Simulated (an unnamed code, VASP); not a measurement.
**One calculation of Si, two programs**

INCAR

```
SYSTEM = Si
ALGO = Normal
EDIFF = 1E-6
EDIFFG = -0.04
ENCUT = 600
GGA = PE
IBRION = 2
ISIF = 3
ISMEAR = 0
LASPH = .True.
LCHARG = .False.
LREAL = .False.
LWAVE = .False.
NELM = 60
NSW = 90
PREC = Accurate
SIGMA = 0.1
```

Contents of KPOINTS:

```
k-points
0
Gamma
  6 6 2
  0 0 0
```

File POSCAR:

```
Si
1.0
    3.4769199800      0.0000000000      0.0000000000
   -1.7384599900      3.0111010300      0.0000000000
    0.0000000000      0.0000000000     13.3861419200
Si
7
Direct
    0.3333333300      0.6666666700      0.5714285700
    0.6666666700      0.3333333300      0.7142857100
    0.3333333300      0.6666666700      0.8571428600
    0.0000000000      0.0000000000      0.0000000000
    0.6666666700      0.3333333300      0.1428571400
    0.3333333300      0.6666666700      0.2857142900
    0.6666666700      0.3333333300      0.4285714300
```

Input for the unnamed code:

```yaml
crystal:
  lattice:
    - [3.47691998, 0.0, 0.0]
    - [-1.73845999, 3.01110103, 0.0]
    - [0.0, 0.0, 13.38614192]
  atoms:
    - { symbol: Si, position: [0.33333333, 0.66666667, 0.57142857] }
    - { symbol: Si, position: [0.66666667, 0.33333333, 0.71428571] }
    - { symbol: Si, position: [0.33333333, 0.66666667, 0.85714286] }
    - { symbol: Si, position: [0.0, 0.0, 0.0] }
    - { symbol: Si, position: [0.66666667, 0.33333333, 0.14285714] }
    - { symbol: Si, position: [0.33333333, 0.66666667, 0.28571429] }
    - { symbol: Si, position: [0.66666667, 0.33333333, 0.42857143] }
basis:
  ecutwfc: 420
kpoints:
  mp_grid: { grid: [6, 6, 2] }
hamiltonian:
  xc: pbe
scf:
  occupations: { method: gaussian, width: 0.1 }
  lower_state_search: "off"
output:
  forces: true
  stress: true
  eigenvalues: true
relax:
  adjacent_minimum: "off"
  f_tol: 0.04
  max_steps: 70
  cell: { stress_tol: 0.4 }
```

Alike in both runs: task relaxation of cell and atoms; functional PBE; k mesh 6 × 6 × 2; occupations gaussian, width 0.1 eV; no spin polarisation.

|  | VASP | unnamed code |
| --- | --- | --- |
| version | VASP 6.6.1 | unnamed code |
| potentials or method | VASP PAW PBE potentials, release 64 (Si), cutoff 600 eV | scalar-relativistic, plane waves, PAW |
| valence electrons in the cell | 28 | 28 |

The unnamed code gave:

* gap on the k mesh at the Fermi level, each at its own relaxed structure (eV): none
* relaxed volume (Å³/atom): 16.33
* relaxed cell length with the largest relative difference (Å): 3.439

Task: What did VASP give for the same quantities?

Result: gap on the k mesh at the Fermi level, each at its own relaxed structure (eV): none; relaxed volume (Å³/atom): 16.31; relaxed cell length with the largest relative difference (Å): 3.437.

A gap of «none» marks a metal or a gap that the smearing closes.

Noted on VASP's run: the volume moved by over 15 %.

Run times:

- unnamed code: 29 s of wall time on 1 thread of an Intel Xeon Platinum 8375C (Ice Lake), started by `dft run input.yaml --threads 1 --pin off --max-ram 2560MiB --backend cpu --events-out ev --progress --plain --runs-dir out`.

Each run was timed once on a host shared with other jobs, which can slow it. The unnamed code's time covers its whole relaxation, of 12 steps. The unnamed code was a development build. These times show the scale of the cost.
